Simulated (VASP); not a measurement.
# KHF2 (P1) in VASP: a series of runs

The runs below take KHF2 through single point, with PBEsol.

Everything below comes from runs of VASP 6.6.1. Logs are shortened: lines on timing, memory, paths and dates and some standing lists are left out, and cuts for length are marked.

**1. The cell of the first run**

The typed cell holds 16 atoms: a = 5.708 Å, b = 5.708 Å, c = 6.855 Å, α = 90.00°, β = 90.00°, γ = 90.00°.

**2. Single point, PBEsol (dynamics (nvt langevin) at 800 K, volume x 1.02, from the last frame before)**

Input file INCAR:

```
SYSTEM = KHF2
ALGO = Normal ; EDIFF = 1E-6
ENCUT = 520 ; GGA = PS
ISIF = 2 ; ISMEAR = -1
LASPH = .TRUE. ; LCHARG = .FALSE.
LREAL = Auto ; LWAVE = .FALSE.
NBANDS = 62 ; NELM = 60
PREC = Accurate ; SIGMA = 0.0689
```

Input file KPOINTS:

```
Automatic mesh
0
Gamma
  2 2 2
  0.5 0.5 0.5
```

Input file POSCAR:

```
KHF2
1.0
    5.7075507632      0.0000000000      0.0000000000
    0.0000000000      5.7075507632      0.0000000000
    0.0000000000      0.0000000000      6.8551006521
K H F
4 4 8
Direct
   -0.0017412022     -0.0018647228      0.2504895387
    0.4631603134      0.5038127770      0.7044332746
    0.0159695470     -0.0170241149      0.7606708150
    0.5178979781      0.5337413764      0.2422731750
    0.0202345988      0.4658612968      0.0053345679
    0.4744793542     -0.0247037663      0.5115275731
    0.5232677069      0.0260575869      0.0348951842
    0.0097069658      0.4995417681      0.4805585165
    0.1495135191      0.6609416467      0.0083545090
    0.6269701573      0.1300547346      0.5081654051
    0.3843056490      0.1441136547      0.0552919671
    0.8607273424      0.6299125753      0.5141606490
    0.3311427403      0.8657922119      0.4642462834
    0.8935491267      0.3268790901      0.0355783252
    0.1325137579      0.3442558957      0.4833234650
    0.6573323928      0.8602122353      0.0205525793
```

Potentials or basis: VASP PAW PBE potentials, release 64 (K_sv, H, F).

Started as:

```sh
> cat potpaw_PBE.64/K_sv/POTCAR potpaw_PBE.64/H/POTCAR potpaw_PBE.64/F/POTCAR > POTCAR
> mpirun -np 1 vasp_std > vasp.out
```

OUTCAR:

```text
SYSTEM = KHF2
   EDIFF = 1E-6
   ENCUT = 520
   GGA = PS
   ISIF = 2
   ISMEAR = -1
   LASPH = .TRUE.
   LREAL = Auto
   NELM = 60
   PREC = Accurate

 ion  position               nearest neighbor table
   1  0.998  0.998  0.250-  14 2.46  13 2.52  16 2.62  15 2.65   9 2.68  11 2.71   3 3.36   3 3.50

   2  0.463  0.504  0.704-  15 2.59  10 2.69  12 2.71  13 2.75   4 3.19   4 3.70   3 3.76
   3  0.016  0.983  0.761-   9 2.62  12 2.78  13 2.80  16 2.80  14 2.81   1 3.36   1 3.50   2 3.76

   4  0.518  0.534  0.242-  16 2.53  13 2.65  11 2.68   9 2.74  12 2.76  14 2.83   2 3.19   2 3.70

   5  0.020  0.466  0.005-  14 1.09   9 1.34
   6  0.474  0.975  0.512-  13 1.08  10 1.24
   7  0.523  0.026  0.035-  11 1.05  16 1.22
   8  0.010  0.500  0.481-  15 1.13  12 1.15
   9  0.150  0.661  0.008-   5 1.34   3 2.62   1 2.68   4 2.74
  10  0.627  0.130  0.508-   6 1.24   2 2.69
  11  0.384  0.144  0.055-   7 1.05   4 2.68   1 2.71
  12  0.861  0.630  0.514-   8 1.15   2 2.71   4 2.76   3 2.78
  13  0.331  0.866  0.464-   6 1.08   1 2.52   4 2.65   2 2.75   3 2.80
  14  0.894  0.327  0.036-   5 1.09   1 2.46   3 2.81   4 2.83
  15  0.133  0.344  0.483-   8 1.13   2 2.59   1 2.65
  16  0.657  0.860  0.021-   7 1.22   4 2.53   1 2.62   3 2.80

  LATTYP: Found a simple tetragonal cell.
 ALAT       =     5.7075507632
 C/A-ratio  =     1.2010582011

  Lattice vectors:

 A1 = (   5.7075507632,   0.0000000000,   0.0000000000)
 A2 = (   0.0000000000,   5.7075507632,   0.0000000000)
 A3 = (   0.0000000000,   0.0000000000,   6.8551006521)

Analysis of symmetry for initial positions (statically):
=====================================================================
 Subroutine PRICEL returns:
 Original cell was already a primitive cell.

 Routine SETGRP: Setting up the symmetry group for a
 simple tetragonal supercell.

 Subroutine GETGRP returns: Found  1 space group operations
 (whereof  1 operations were pure point group operations)
 out of a pool of 16 trial point group operations.

The static configuration has the point symmetry C_1 .

Analysis of symmetry for dynamics (positions and initial velocities):
=====================================================================
 Subroutine PRICEL returns:
 Original cell was already a primitive cell.

 Routine SETGRP: Setting up the symmetry group for a
 simple tetragonal supercell.

 Subroutine GETGRP returns: Found  1 space group operations
 (whereof  1 operations were pure point group operations)
 out of a pool of 16 trial point group operations.

The dynamic configuration has the point symmetry C_1 .

 Subroutine INISYM returns: Found  1 space group operations
 (whereof  1 operations are pure point group operations),
 and found     1 'primitive' translations

----------------------------------------------------------------------------------------

                                     Primitive cell

  volume of cell :     223.3127

  direct lattice vectors                    reciprocal lattice vectors
     5.707550763  0.000000000  0.000000000     0.175206501  0.000000000  0.000000000
     0.000000000  5.707550763  0.000000000     0.000000000  0.175206501  0.000000000
     0.000000000  0.000000000  6.855100652     0.000000000  0.000000000  0.145876779

  length of vectors
     5.707550763  5.707550763  6.855100652     0.175206501  0.175206501  0.145876779

  position of ions in fractional coordinates (direct lattice)
     0.998258798  0.998135277  0.250489539
     0.463160313  0.503812777  0.704433275
     0.015969547  0.982975885  0.760670815
     0.517897978  0.533741376  0.242273175
     0.020234599  0.465861297  0.005334568
     0.474479354  0.975296234  0.511527573
[... 8 lines left out ...]
     0.132513758  0.344255896  0.483323465
     0.657332393  0.860212235  0.020552579

  ion indices of the primitive-cell ions
   primitive index   ion index
                 1           1
                 2           2
                 3           3
                 4           4
                 5           5
                 6           6
[... 8 lines left out ...]
                15          15
                16          16

----------------------------------------------------------------------------------------

 KPOINTS: Automatic mesh

Automatic generation of k-mesh.
 Grid dimensions read from file:
 generate k-points for:    2    2    2

 Generating k-lattice:

  Cartesian coordinates                     Fractional coordinates (reciprocal lattice)
     0.087603251  0.000000000  0.000000000     0.500000000  0.000000000  0.000000000
     0.000000000  0.087603251  0.000000000     0.000000000  0.500000000  0.000000000
     0.000000000  0.000000000  0.072938389     0.000000000  0.000000000  0.500000000

  Length of vectors
     0.087603251  0.087603251  0.072938389

  Shift w.r.t. Gamma in fractional coordinates (k-lattice)
     0.500000000  0.500000000  0.500000000

 Subroutine IBZKPT returns following result:
 ===========================================

 Found      4 irreducible k-points:

 Following reciprocal coordinates:
            Coordinates               Weight
  0.250000  0.250000  0.250000      2.000000
 -0.250000  0.250000  0.250000      2.000000
 -0.250000 -0.250000  0.250000      2.000000
  0.250000 -0.250000  0.250000      2.000000
   k-points           NKPTS =      4   k-points in BZ     NKDIM =      4   number of bands    NBANDS=     62
   number of dos      NEDOS =    301   number of ions     NIONS =     16
   total plane-waves  NPLWV =  95256
   dimension x,y,z NGX =    42 NGY =   42 NGZ =   54
   dimension x,y,z NGXF=    84 NGYF=   84 NGZF=  108
   ions per type =               4   4   8
   NGX,Y,Z   is equivalent  to a cutoff of  12.23, 12.23, 13.10 a.u.
   NGXF,Y,Z  is equivalent  to a cutoff of  24.47, 24.47, 26.19 a.u.
 SYSTEM =  KHF2
   PREC   = accura    normal or accurate (medium, high low for compatibility)
   ISTART =      0    job   : 0-new  1-cont  2-samecut
   ICHARG =      2    charge: 1-file 2-atom 10-const
   ISPIN  =      1    spin polarized calculation?
   LNONCOLLINEAR =      F non collinear calculations
   LSORBIT =      F    spin-orbit coupling
   LASPH  =      T    aspherical Exc in radial PAW
   ENCUT  =  520.0 eV  38.22 Ry    6.18 a.u.  10.61 10.61 12.75*2*pi/ulx,y,z
   NELM   =     60;   NELMIN=  2; NELMDL= -5     # of ELM steps
   EDIFF  = 0.1E-05   stopping-criterion for ELM
   LREAL  =      T    real-space projection
   EDIFFG = 0.1E-04   stopping-criterion for IOM
   NSW    =      0    number of steps for IOM
   IBRION =     -1    ionic relax: 0-MD 1-quasi-New 2-CG
   NFREE  =      0    steps in history (QN), initial steepest desc. (CG)
   ISIF   =      2    stress and relaxation
   ISYM   =      2    0-nonsym 1-usesym 2-fastsym
   POTIM  = 0.5000    time-step for ionic-motion
   TEBEG  =    0.0;   TEEND  =   0.0 temperature during run
   PSTRESS=    0.0 pullay stress
   NELECT =      96.0000    total number of electrons
   NUPDOWN=      -1.0000    fix difference up-down
   EMIN   =  10.00;   EMAX   =-10.00  energy-range for DOS
   EFERMI =   0.00;   METHOD = LEGACY
   ISMEAR =    -1;   SIGMA  =   0.07  broadening in eV -4-tet -1-fermi 0-gaus
   EFERMI_NEDOS =   21; number of points for ismear=-14 and -15
   IALGO  =     38    algorithm
   IMIX   =      4    mixing-type and parameters
     AMIX     =   0.40;   BMIX     =  1.00
     AMIX_MAG =   1.60;   BMIX_MAG =  1.00
  volume/ion in A,a.u.               =      13.96        94.19
  Fermi-wavevector in a.u.,A,eV,Ry     =   1.235551  2.334853 20.770477  1.526587
  Thomas-Fermi vector in A             =   2.370196
   LORBIT       =      0    0 simple, 1 ext, 2 COOP (PROOUT), +10 PAW based schemes
   GGA     = PS    functional components
   LHFCALC =     F    Hartree Fock is set to
   AEXX    =    0.0000 exact exchange contribution
   IVDW    =     0    specifies the selected vdW correction
   LEPSILON=     F    determine dielectric tensor
   LRPA    =     F    only Hartree local field effects (RPA)
 non-spin polarized calculation
  energy-cutoff  :      520.00
  volume of cell :      223.31
 maximum number of plane-waves:      5998
 NGX is ok and might be reduce to    42
   NGX = 21   NGY = 21   NGZ = 25

 number of electron      96.0000015 magnetization

 Free energy of the ion-electron system (eV)
  ---------------------------------------------------
  ext. energy  EPLUGINS =         0.00000000
  ---------------------------------------------------
  free energy    TOTEN  =       -69.42530640 eV

  energy without entropy =      -69.42530640  energy(sigma->0) =      -69.42530640

 E-fermi :  -1.7152     XC(G=0):  -8.4920

 val. band max:       -3.3725908211   @ k =  -0.2500  -0.2500   0.2500
 cond. band min:       4.1126872061   @ k =   0.2500  -0.2500   0.2500
 fundamental gap:      7.4852780271
 Fermi energy:        -1.7152204155

 k-point     1 :       0.2500    0.2500    0.2500
  band No.  band energies     occupation
      1     -29.6329      2.00000
      2     -29.3496      2.00000
      3     -28.9456      2.00000
      4     -28.4960      2.00000
      5     -24.4213      2.00000
      6     -24.1376      2.00000
[... 52 lines left out ...]
     59       7.9207      0.00000
     60       7.9843      0.00000

 k-point     2 :      -0.2500    0.2500    0.2500
  band No.  band energies     occupation
      1     -29.6329      2.00000
      2     -29.3496      2.00000
      3     -28.9455      2.00000
      4     -28.4960      2.00000
      5     -24.4210      2.00000
      6     -24.1389      2.00000
[... 52 lines left out ...]
     59       7.8074      0.00000
     60       8.0344      0.00000

 k-point     3 :      -0.2500   -0.2500    0.2500
  band No.  band energies     occupation
      1     -29.6329      2.00000
      2     -29.3496      2.00000
      3     -28.9456      2.00000
      4     -28.4960      2.00000
      5     -24.4214      2.00000
      6     -24.1374      2.00000
[... 52 lines left out ...]
     59       7.8749      0.00000
     60       8.1629      0.00000

 k-point     4 :       0.2500   -0.2500    0.2500
  band No.  band energies     occupation
      1     -29.6329      2.00000
      2     -29.3496      2.00000
      3     -28.9455      2.00000
      4     -28.4960      2.00000
      5     -24.4210      2.00000
      6     -24.1390      2.00000
[... 52 lines left out ...]
     59       7.9089      0.00000
     60       8.0392      0.00000
 [bands above 60 left out]

------------------------ aborting loop because EDIFF is reached ----------------------------------------

  FORCE on cell =-STRESS in cart. coord.  units (eV):
  Direction    XX          YY          ZZ          XY          YZ          ZX
  --------------------------------------------------------------------------------------
  -------------------------------------------------------------------------------------
  Total        0.2412320     -0.3263173     -0.3349145     -2.2440665      0.0680735      0.7183203
  in kB        1.7307410     -2.3411933     -2.4028745    -16.1002603      0.4883998      5.1536548
  external PRESSURE =      -1.0044423 kB  Pullay stress =       0.0000000 kB

 VOLUME and BASIS-vectors are now :
 -----------------------------------------------------------------------------
  energy-cutoff  :      520.00
  volume of cell :      223.31
      direct lattice vectors                 reciprocal lattice vectors
     5.707550763  0.000000000  0.000000000     0.175206501  0.000000000  0.000000000
     0.000000000  5.707550763  0.000000000     0.000000000  0.175206501  0.000000000
     0.000000000  0.000000000  6.855100652     0.000000000  0.000000000  0.145876779

 POSITION                                       TOTAL-FORCE (eV/Angst)
 -----------------------------------------------------------------------------------
      5.69761      5.69691      1.71713        -0.127383     -0.211624      0.224513
      2.64351      2.87554      4.82896         0.259414     -0.086054      0.459916
      0.09115      5.61038      5.21447        -0.312045      0.051398     -0.039128
      2.95593      3.04636      1.66081        -0.030730     -0.298622     -0.182945
      0.11549      2.65893      0.03657        -0.252484      0.551815      0.683015
      2.70812      5.56655      3.50657         0.662204      1.169493     -0.873639
[... 8 lines left out ...]
      0.75633      1.96486      3.31323         0.455668      0.078049     -0.118591
      3.75176      4.90971      0.14089         0.337006     -0.016068     -0.402902
 -----------------------------------------------------------------------------------
    total drift:                               -0.005659     -0.015128      0.001163

  FREE ENERGIE OF THE ION-ELECTRON SYSTEM (eV)
  ---------------------------------------------------
  free  energy   TOTEN  =       -69.4253064023 eV

  energy  without entropy=      -69.4253064022  energy(sigma->0) =      -69.42530640
```

Run time: 59 s. Hardware: 1 thread of AMD EPYC 9R14 (Zen 4), shared host; peak memory 0.27 GiB.

What came out:

```yaml
Free_energy: -69.4253 eV
Pressure: -0.1 GPa
Largest_force: 1.603 eV/Å
Band_gap_on_the_k_mesh: 7.49 eV, indirect (least direct gap 7.50 eV)
```

Forces on the atoms (eV/Å):
```
K   -0.127 -0.212  0.225
K    0.259 -0.086  0.460
K   -0.312  0.051 -0.039
K   -0.031 -0.299 -0.183
H   -0.252  0.552  0.683
H    0.662  1.169 -0.874
H    0.308 -0.938  0.040
H   -0.452 -0.406  0.524
F   -0.294 -1.156 -0.409
F   -0.107 -0.345  0.578
F   -0.704  1.045 -0.276
F   -0.147  0.499 -0.188
F   -0.144 -0.807  0.763
F    0.550  0.868 -0.782
F    0.456  0.078 -0.119
F    0.337 -0.016 -0.403
```

Stress tensor (GPa, compression positive):
```
 0.17 -1.61  0.52
-1.61 -0.23  0.05
 0.52  0.05 -0.24
```

Caveat: the k points lie up to 0.55 Å⁻¹ apart; the PAW data sets were made with another functional, which shifts forces and pressure a little.

[end of part 1 of 2]
